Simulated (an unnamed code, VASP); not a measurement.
# SiC in VASP and in the unnamed code

INCAR

```
SYSTEM = SiC
ALGO = Normal
EDIFF = 1E-7
EDIFFG = -0.002
ENCUT = 520
GGA = PS
GGA_COMPAT = .False.
IBRION = 2
ISIF = 2
ISMEAR = 0
LASPH = .True.
LCHARG = .False.
LREAL = .False.
LWAVE = .False.
NELM = 120
NELMIN = 4
NSW = 60
PREC = Accurate
SIGMA = 0.02
```

KPOINTS

```
k-points
0
Gamma
  10 10 10
  0 0 0
```

Contents of POSCAR:

```
SiC
1.0
    0.0174276611      2.1741007265      2.1566730654
    2.1741007265      0.0174276611      2.1566730654
    2.1915283876      2.1915283876      0.0000000000
Si C
1 1
Direct
    0.0000000000      0.0000000000      0.0000000000
    0.2500000000      0.2500000000      0.2500000000
```

Input for the unnamed code:

```yaml
crystal:
  lattice:
    - [0.0174276611, 2.1741007265, 2.1566730654]
    - [2.1741007265, 0.0174276611, 2.1566730654]
    - [2.1915283876, 2.1915283876, 0.0]
  atoms:
    - { symbol: Si, position: [0.0, 0.0, 0.0] }
    - { symbol: C, position: [0.25, 0.25, 0.25] }
basis:
  ecutwfc: 420
kpoints:
  mp_grid: { grid: [10, 10, 10] }
hamiltonian:
  xc: pbesol
  pseudopotentials: { kind: paw, paw: { folder: soft_1 } }
scf:
  occupations: { method: gaussian, width: 0.02 }
output:
  forces: true
  stress: true
  eigenvalues: true
relax:
  adjacent_minimum: "off"
  f_tol: 0.002
  max_steps: 40
```

Change from the starting cell: strained cell.

Alike in both runs: task relaxation of the atoms; functional PBEsol; k mesh 10 × 10 × 10; occupations gaussian, width 0.02 eV; no spin polarisation.

```csv
,VASP,unnamed code
version,VASP 6.6.1,unnamed code
potentials or method,"VASP PAW PBE potentials, release 64 (Si, C)","scalar-relativistic, plane waves, PAW"
plane-wave cutoff (eV),520,420
valence electrons in the cell,8,8
```

The unnamed code gave:

- gap on the k mesh at the Fermi level, each at its own relaxed structure (eV): 1.10

Problem. What did VASP give for the same quantities?

Solution. gap on the k mesh at the Fermi level, each at its own relaxed structure (eV): 1.09.

VASP's potentials were made for PBE, not for PBEsol, and the unnamed code warns of the same on its side. The unnamed code's warnings: stress scf threshold loose.

Time and hardware:

- unnamed code: 3.9 s of wall time on 4 threads of an Intel Xeon Platinum 8488C (Sapphire Rapids), started by `dft run input.yaml --threads 4 --pin off --max-ram 10240MiB --backend cpu --events-out ev --progress --plain --runs-dir out`.

Each run was timed once on a shared host, so it is rough. The unnamed code's time covers its whole relaxation, of 4 steps. The unnamed code was a development build.
